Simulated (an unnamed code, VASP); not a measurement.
**Two plane-wave programs on LiMg2**

The input INCAR:

```
ALGO = Normal
EDIFF = 1E-8
ENCUT = 520
ISIF = 2
ISMEAR = -1
LASPH = True
LCHARG = False
LEFG = True
LREAL = False
LWAVE = False
NBANDS = 10
NELM = 100
PREC = Accurate
SIGMA = 0.05
```

The input KPOINTS:

```
k-points
0
Gamma
  11 11 11
```

The input POSCAR:

```
LiMg2
1.0
    4.9336498189     -1.5690086439      0.0000000000
    4.9336498189      1.5690086439      0.0000000000
   -0.9975713276      0.0000000000      2.9858497507
Li Mg
1 2
Direct
    0.5000000000      0.5000000000      0.5000000000
    0.8413175900      0.8413175900      0.8411383200
    0.1586824100      0.1586824100      0.1588616800
```

Input for the unnamed code:

```yaml
crystal:
  lattice:
    - [4.9336498189, -1.5690086439, 0.0]
    - [4.9336498189, 1.5690086439, 0.0]
    - [-0.9975713276, 0.0, 2.9858497507]
  atoms:
    - { symbol: Li, position: [0.5, 0.5, 0.5] }
    - { symbol: Mg, position: [0.84131759, 0.84131759, 0.84113832] }
    - { symbol: Mg, position: [0.15868241, 0.15868241, 0.15886168] }
kpoints:
  mp_grid: { grid: [11, 11, 11] }
  band_path:
    path:
      - [0.0, 0.0, 0.0]
      - [-0.2781067995, 0.2781067995, 0.0]
      - [-0.7218932005, -0.2781067995, 0.0]
      - [-0.5, -0.5, 0.0]
      - [0.0, 0.0, 0.0]
      - [-0.5, -0.5, 0.5]
      - [-0.7498096649, -0.2501903351, 0.5]
      - [-0.2501903351, 0.2501903351, 0.5]
      - [0.0, 0.0, 0.5]
    npoints: 6
scf:
  occupations: { method: fermi_dirac, width: 0.05 }
hamiltonian:
  xc: lda
  pseudopotentials: { kind: paw }
output:
  forces: true
  stress: true
  eigenvalues: true
  efg: { contact_densities: true }
  populations: true
```

Change from the starting cell: volume scaled by 0.75, PAW files.

Alike in both runs: task electric field gradients; functional LDA; k mesh 11 × 11 × 11; occupations fermi-dirac, width 0.05 eV; no spin polarisation.

|  | VASP | unnamed code |
| --- | --- | --- |
| version | VASP 6.6.1 | unnamed code |
| potentials or method | VASP PAW LDA potentials, release 64 (Li_sv, Mg) | PAW with the unnamed code's default frozen-core files, scalar-relativistic |
| plane-wave cutoff (eV) | 520 | 420 |
| valence electrons in the cell | 7 | 23 |

|  | VASP | unnamed code | unnamed code less VASP |
| --- | --- | --- | --- |
| rms of the force components (eV/Å) | 0.135 | 0.132 | -0.0029 |
| size of Vzz on the site where it differs most (V/Å²) | 3.3 | 3.1 | -0.24 |

LDA's correlation is that of Perdew and Zunger in VASP and of Perdew and Wang (1992) in the unnamed code. Atom by atom the forces differ by 0.003 eV/Å (rms over components). VASP's potentials hold 7 valence electrons a cell and the unnamed code's 23, so a difference there can come from the potentials and not from the codes.

Noted on VASP's run: the cutoff is under 1.25 times that of the potentials, so the pressure is a little rough.

Run times:

- unnamed code: 15 s of wall time on 1 thread of an Arm Neoverse V1, started by `dft run input.yaml --threads 1 --pin off --max-ram 3072MiB --backend cpu --events-out ev --progress --plain --runs-dir out`.

Each run was timed once on a host shared with other jobs, which can slow it. A time includes anything else that the run computed. The unnamed code was a development build.
